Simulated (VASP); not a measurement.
# As4Se (P-42_1c) in VASP: single point with PBE

Aim: the single point of As4Se with PBE.

Everything below comes from runs of VASP 6.6.1. Logs are shortened: lines on timing, memory, paths and dates and some standing lists are left out, and cuts for length are marked.

## (1) The cell of the first run

The typed cell holds 10 atoms: a = 6.254 Å, b = 6.254 Å, c = 5.257 Å, α = 90.00°, β = 90.00°, γ = 90.00°.

The cell was generated, and may not be a known phase.

## (2) Single point, PBE

File INCAR:

```
  PREC = Accurate
  ENCUT = 500
  EDIFF = 1E-6
  ISMEAR = 0
  SIGMA = 0.2
  LREAL = False
  LASPH = True
  NELM = 120
  ALGO = Normal
  ISIF = 2
  LWAVE = False
  LCHARG = False
  GGA = PE
  NBANDS = 37
  GGA_COMPAT = False
```

File KPOINTS:

```
Automatic mesh
0
Gamma
  3 3 3
```

File POSCAR:

```
As4Se
1.0
    6.2543031301      0.0000000000      0.0000000000
    0.0000000000      6.2543031301      0.0000000000
    0.0000000000      0.0000000000      5.2567568839
As Se
8 2
Direct
    0.8053758813      0.3952038614      0.9997309670
    0.8952038614      0.3053758813      0.4997309670
    0.1047961386      0.6946241187      0.4997309670
    0.6047961386      0.8053758813      0.0002690330
    0.3053758813      0.1047961386      0.5002690330
    0.6946241187      0.8952038614      0.5002690330
    0.1946241187      0.6047961386      0.9997309670
    0.3952038614      0.1946241187      0.0002690330
    0.5000000000      0.5000000000      0.5000000000
    0.0000000000      0.0000000000      0.0000000000
```

Potentials or basis: VASP PAW PBE potentials, release 64 (As, Se).

Command:

```console
$ cat potpaw_PBE.64/As/POTCAR potpaw_PBE.64/Se/POTCAR > POTCAR
$ mpirun -np 1 vasp_std > vasp.out
```

OUTCAR:

```text
PREC = Accurate
   ENCUT = 500
   EDIFF = 1E-6
   ISMEAR = 0
   LREAL = False
   LASPH = True
   NELM = 120
   ISIF = 2
   GGA = PE

 ion  position               nearest neighbor table
   1  0.805  0.395  1.000-   2 2.75   2 2.75  10 2.76   7 2.76   4 2.86   8 2.86
   2  0.895  0.305  0.500-   1 2.75   1 2.75   9 2.76   3 2.76   5 2.86   6 2.86
   3  0.105  0.695  0.500-   7 2.75   7 2.75   9 2.76   2 2.76   6 2.86   5 2.86
   4  0.605  0.805  0.000-   6 2.75   6 2.75  10 2.76   8 2.76   7 2.86   1 2.86
   5  0.305  0.105  0.500-   8 2.75   8 2.75   9 2.76   6 2.76   2 2.86   3 2.86
   6  0.695  0.895  0.500-   4 2.75   4 2.75   9 2.76   5 2.76   2 2.86   3 2.86
   7  0.195  0.605  1.000-   3 2.75   3 2.75  10 2.76   1 2.76   4 2.86   8 2.86
   8  0.395  0.195  0.000-   5 2.75   5 2.75  10 2.76   4 2.76   1 2.86   7 2.86
   9  0.500  0.500  0.500-   2 2.76   3 2.76   5 2.76   6 2.76
  10  0.000  0.000  0.000-   1 2.76   4 2.76   7 2.76   8 2.76

  LATTYP: Found a simple tetragonal cell.
 ALAT       =     6.2543031301
 C/A-ratio  =     0.8405024148

  Lattice vectors:

 A1 = (   6.2543031301,   0.0000000000,   0.0000000000)
 A2 = (   0.0000000000,   6.2543031301,   0.0000000000)
 A3 = (   0.0000000000,   0.0000000000,   5.2567568839)

Analysis of symmetry for initial positions (statically):
=====================================================================
 Subroutine PRICEL returns:
 Original cell was already a primitive cell.

 Routine SETGRP: Setting up the symmetry group for a
 simple tetragonal supercell.

 Subroutine GETGRP returns: Found  8 space group operations
 (whereof  4 operations were pure point group operations)
 out of a pool of 16 trial point group operations.

The static configuration has the point symmetry S_4 .
 The point group associated with its full space group is D_2d.

Analysis of symmetry for dynamics (positions and initial velocities):
=====================================================================
 Subroutine PRICEL returns:
 Original cell was already a primitive cell.

 Routine SETGRP: Setting up the symmetry group for a
 simple tetragonal supercell.

 Subroutine GETGRP returns: Found  8 space group operations
 (whereof  4 operations were pure point group operations)
 out of a pool of 16 trial point group operations.

The dynamic configuration has the point symmetry S_4 .
 The point group associated with its full space group is D_2d.

 Subroutine INISYM returns: Found  8 space group operations
 (whereof  4 operations are pure point group operations),
 and found     1 'primitive' translations

----------------------------------------------------------------------------------------

                                     Primitive cell

  volume of cell :     205.6249

  direct lattice vectors                    reciprocal lattice vectors
     6.254303130  0.000000000  0.000000000     0.159889916  0.000000000  0.000000000
     0.000000000  6.254303130  0.000000000     0.000000000  0.159889916  0.000000000
     0.000000000  0.000000000  5.256756884     0.000000000  0.000000000  0.190231358

  length of vectors
     6.254303130  6.254303130  5.256756884     0.159889916  0.159889916  0.190231358

  position of ions in fractional coordinates (direct lattice)
     0.805375881  0.395203861  0.999730967
     0.895203861  0.305375881  0.499730967
     0.104796139  0.694624119  0.499730967
     0.604796139  0.805375881  0.000269033
     0.305375881  0.104796139  0.500269033
     0.694624119  0.895203861  0.500269033
     0.194624119  0.604796139  0.999730967
     0.395203861  0.194624119  0.000269033
     0.500000000  0.500000000  0.500000000
     0.000000000  0.000000000  0.000000000

  ion indices of the primitive-cell ions
   primitive index   ion index
                 1           1
                 2           2
                 3           3
                 4           4
                 5           5
                 6           6
                 7           7
                 8           8
                 9           9
                10          10

----------------------------------------------------------------------------------------

 KPOINTS: Automatic mesh

Automatic generation of k-mesh.
 Grid dimensions read from file:
 generate k-points for:    3    3    3

 Generating k-lattice:

  Cartesian coordinates                     Fractional coordinates (reciprocal lattice)
     0.053296639  0.000000000  0.000000000     0.333333333  0.000000000  0.000000000
     0.000000000  0.053296639  0.000000000     0.000000000  0.333333333  0.000000000
     0.000000000  0.000000000  0.063410453     0.000000000  0.000000000  0.333333333

  Length of vectors
     0.053296639  0.053296639  0.063410453

  Shift w.r.t. Gamma in fractional coordinates (k-lattice)
     0.000000000  0.000000000  0.000000000

 Subroutine IBZKPT returns following result:
 ===========================================

 Found      6 irreducible k-points:

 Following reciprocal coordinates:
            Coordinates               Weight
  0.000000  0.000000  0.000000      1.000000
  0.333333  0.000000  0.000000      4.000000
  0.333333  0.333333  0.000000      4.000000
  0.000000  0.000000  0.333333      2.000000
  0.333333  0.000000  0.333333      8.000000
  0.333333  0.333333  0.333333      8.000000
   k-points           NKPTS =      6   k-points in BZ     NKDIM =      6   number of bands    NBANDS=     37
   number of dos      NEDOS =    301   number of ions     NIONS =     10
   total plane-waves  NPLWV =  92160
   dimension x,y,z NGX =    48 NGY =   48 NGZ =   40
   dimension x,y,z NGXF=    96 NGYF=   96 NGZF=   80
   ions per type =               8   2
   NGX,Y,Z   is equivalent  to a cutoff of  12.76, 12.76, 12.65 a.u.
   NGXF,Y,Z  is equivalent  to a cutoff of  25.52, 25.52, 25.30 a.u.
 SYSTEM =  unknown system
   PREC   = accura    normal or accurate (medium, high low for compatibility)
   ISTART =      0    job   : 0-new  1-cont  2-samecut
   ICHARG =      2    charge: 1-file 2-atom 10-const
   ISPIN  =      1    spin polarized calculation?
   LNONCOLLINEAR =      F non collinear calculations
   LSORBIT =      F    spin-orbit coupling
   LASPH  =      T    aspherical Exc in radial PAW
   ENCUT  =  500.0 eV  36.75 Ry    6.06 a.u.  11.40 11.40  9.58*2*pi/ulx,y,z
   NELM   =    120;   NELMIN=  2; NELMDL= -5     # of ELM steps
   EDIFF  = 0.1E-05   stopping-criterion for ELM
   LREAL  =      F    real-space projection
   EDIFFG = 0.1E-04   stopping-criterion for IOM
   NSW    =      0    number of steps for IOM
   IBRION =     -1    ionic relax: 0-MD 1-quasi-New 2-CG
   NFREE  =      0    steps in history (QN), initial steepest desc. (CG)
   ISIF   =      2    stress and relaxation
   ISYM   =      2    0-nonsym 1-usesym 2-fastsym
   POTIM  = 0.5000    time-step for ionic-motion
   TEBEG  =    0.0;   TEEND  =   0.0 temperature during run
   PSTRESS=    0.0 pullay stress
   NELECT =      52.0000    total number of electrons
   NUPDOWN=      -1.0000    fix difference up-down
   EMIN   =  10.00;   EMAX   =-10.00  energy-range for DOS
   EFERMI =   0.00;   METHOD = LEGACY
   ISMEAR =     0;   SIGMA  =   0.20  broadening in eV -4-tet -1-fermi 0-gaus
   EFERMI_NEDOS =   21; number of points for ismear=-14 and -15
   IALGO  =     38    algorithm
   IMIX   =      4    mixing-type and parameters
     AMIX     =   0.40;   BMIX     =  1.00
     AMIX_MAG =   1.60;   BMIX_MAG =  1.00
  volume/ion in A,a.u.               =      20.56       138.76
  Fermi-wavevector in a.u.,A,eV,Ry     =   1.035263  1.956363 14.582309  1.071770
  Thomas-Fermi vector in A             =   2.169598
   LORBIT       =      0    0 simple, 1 ext, 2 COOP (PROOUT), +10 PAW based schemes
   GGA     = PE    functional components
   LHFCALC =     F    Hartree Fock is set to
   AEXX    =    0.0000 exact exchange contribution
   IVDW    =     0    specifies the selected vdW correction
   LEPSILON=     F    determine dielectric tensor
   LRPA    =     F    only Hartree local field effects (RPA)
 non-spin polarized calculation
 Gauss-broadening in eV      SIGMA  =   0.20
  energy-cutoff  :      500.00
  volume of cell :      205.62
 maximum number of plane-waves:      5243
 NGX is ok and might be reduce to    48

 number of electron      51.9999994 magnetization

 Free energy of the ion-electron system (eV)
  ---------------------------------------------------
  ext. energy  EPLUGINS =         0.00000000
  ---------------------------------------------------
  free energy    TOTEN  =       -42.11307347 eV

  energy without entropy =      -41.96790702  energy(sigma->0) =      -42.04049024

 E-fermi :   5.3869     XC(G=0): -10.3384

 val. band max:        5.3358366449   @ k =   0.3333   0.0000   0.3333
 cond. band min:       5.4617784507   @ k =   0.3333   0.0000   0.3333
 fundamental gap:      0.1259418058
 Fermi energy:         5.3869093114

 k-point     1 :       0.0000    0.0000    0.0000
  band No.  band energies     occupation
      1      -9.5856      2.00000
      2      -7.8439      2.00000
      3      -6.3180      2.00000
      4      -6.0586      2.00000
      5      -6.0586      2.00000
      6      -5.7697      2.00000
[... 29 lines left out ...]
     36       9.3727      0.00000
     37       9.6741      0.00000

 k-point     2 :       0.3333    0.0000    0.0000
  band No.  band energies     occupation
      1      -9.2450      2.00000
      2      -8.3612      2.00000
      3      -6.7592      2.00000
      4      -6.3407      2.00000
      5      -5.6564      2.00000
      6      -5.6455      2.00000
[... 29 lines left out ...]
     36       9.0505      0.00000
     37       9.6721      0.00000
[... 118 lines left out ...]
     36       8.9024      0.00000
     37       9.1723      0.00000

 k-point     6 :       0.3333    0.3333    0.3333
  band No.  band energies     occupation
      1      -8.5541      2.00000
      2      -8.1700      2.00000
      3      -6.8469      2.00000
      4      -6.6725      2.00000
      5      -6.3004      2.00000
      6      -5.5321      2.00000
[... 29 lines left out ...]
     36       8.8833      0.00000
     37       9.3518      0.00000

------------------------ aborting loop because EDIFF is reached ----------------------------------------

  FORCE on cell =-STRESS in cart. coord.  units (eV):
  Direction    XX          YY          ZZ          XY          YZ          ZX
  --------------------------------------------------------------------------------------
  -------------------------------------------------------------------------------------
  Total        0.0752859      0.0752859      0.6232392      0.0000000      0.0000000     -0.0000000
  in kB        0.5866091      0.5866091      4.8561225      0.0000000      0.0000000     -0.0000000
  external PRESSURE =       2.0097802 kB  Pullay stress =       0.0000000 kB

 VOLUME and BASIS-vectors are now :
 -----------------------------------------------------------------------------
  energy-cutoff  :      500.00
  volume of cell :      205.62
      direct lattice vectors                 reciprocal lattice vectors
     6.254303130  0.000000000  0.000000000     0.159889916  0.000000000  0.000000000
     0.000000000  6.254303130  0.000000000     0.000000000  0.159889916  0.000000000
     0.000000000  0.000000000  5.256756884     0.000000000  0.000000000  0.190231358

 POSITION                                       TOTAL-FORCE (eV/Angst)
 -----------------------------------------------------------------------------------
      5.03706      2.47172      5.25534        -0.060875     -0.041768      0.001437
      5.59888      1.90991      2.62696        -0.041768     -0.060875      0.001437
      0.65543      4.34439      2.62696         0.041768      0.060875      0.001437
      3.78258      5.03706      0.00141         0.041768     -0.060875     -0.001437
      1.90991      0.65543      2.62979        -0.060875      0.041768     -0.001437
      4.34439      5.59888      2.62979         0.060875     -0.041768     -0.001437
      1.21724      3.78258      5.25534         0.060875      0.041768      0.001437
      2.47172      1.21724      0.00141        -0.041768      0.060875     -0.001437
      3.12715      3.12715      2.62838         0.000000      0.000000     -0.000000
      0.00000      0.00000      0.00000         0.000000      0.000000     -0.000000
 -----------------------------------------------------------------------------------
    total drift:                                0.000000      0.000000      0.000000

  FREE ENERGIE OF THE ION-ELECTRON SYSTEM (eV)
  ---------------------------------------------------
  free  energy   TOTEN  =       -42.1130734718 eV

  energy  without entropy=      -41.9679070180  energy(sigma->0) =      -42.04049024
```

It took 56 s on 1 thread of Intel Xeon 8481C, shared host; peak memory 0.28 GiB.

What came out:

| Quantity | Value |
| --- | --- |
| Free energy | -42.1131 eV |
| Pressure | 0.2 GPa |
| Largest force | 0.074 eV/Å |
| Band gap on the k mesh | zero (bands 26 and 27 overlap by 1.05 eV) |

Forces on the atoms (eV/Å):
```
As  -0.061 -0.042  0.001
As  -0.042 -0.061  0.001
As   0.042  0.061  0.001
As   0.042 -0.061 -0.001
As  -0.061  0.042 -0.001
As   0.061 -0.042 -0.001
As   0.061  0.042  0.001
As  -0.042  0.061 -0.001
Se   0.000  0.000  0.000
Se   0.000  0.000  0.000
```

Stress tensor (GPa, compression positive):
```
0.06 0.00 0.00
0.00 0.06 0.00
0.00 0.00 0.49
```

Caveat: the k points lie up to 0.40 Å⁻¹ apart, too coarse for converged energies and pressures of a metal.

The gap in the log of VASP goes by the Fermi energy; the results here count the filled bands.